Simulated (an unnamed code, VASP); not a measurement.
## Si2W: VASP beside the unnamed code

```
Si W
1.0
    -1.59653    1.59653    3.89908
     1.59653   -1.59653    3.89908
     1.59653    1.59653   -3.89908
Si W
2 1
Direct
  0.33413 0.33413 0.00000
  0.66587 0.66587 0.00000
  0.00000 0.00000 0.00000
```

Alike in both runs: functional PBE; dispersion D3(BJ); k mesh 18 × 18 × 18; occupations gaussian, width 0.1 eV; no spin polarisation.

The unnamed code relaxed the structure, and its values are those at the end. VASP's run is a single point on that final structure, the one shown.

```csv
,VASP,unnamed code
version,VASP 6.6.1,unnamed code
potentials or method,"VASP PAW PBE potentials, release 64 (Si, W_sv)","scalar-relativistic, plane waves, PAW"
plane-wave cutoff (eV),520,420
valence electrons in the cell,22,22
```

VASP gave:

| Property | Result |
| --- | --- |
| gap on the k mesh at the Fermi level (eV) | none |
| pressure (GPa) | 0.1 |

Question: Estimate the unnamed code's values.

Answer: gap on the k mesh at the Fermi level (eV): none; pressure (GPa): 0.0.

A gap of «none» marks a metal or a gap that the smearing closes.

Neither program's run includes spin-orbit coupling.

Time and hardware:

- unnamed code: 143 s of wall time on 1 thread of an Intel Xeon Platinum 8259CL (Skylake/Cascade Lake), started by `dft run input.yaml --threads 1 --pin off --max-ram 2560MiB --backend cpu --events-out ev --progress --plain --runs-dir out`.

Each run was timed once on a shared host, so it is rough. The unnamed code's time covers its whole relaxation, of 6 steps. The unnamed code was a development build. These times show the scale of the cost.
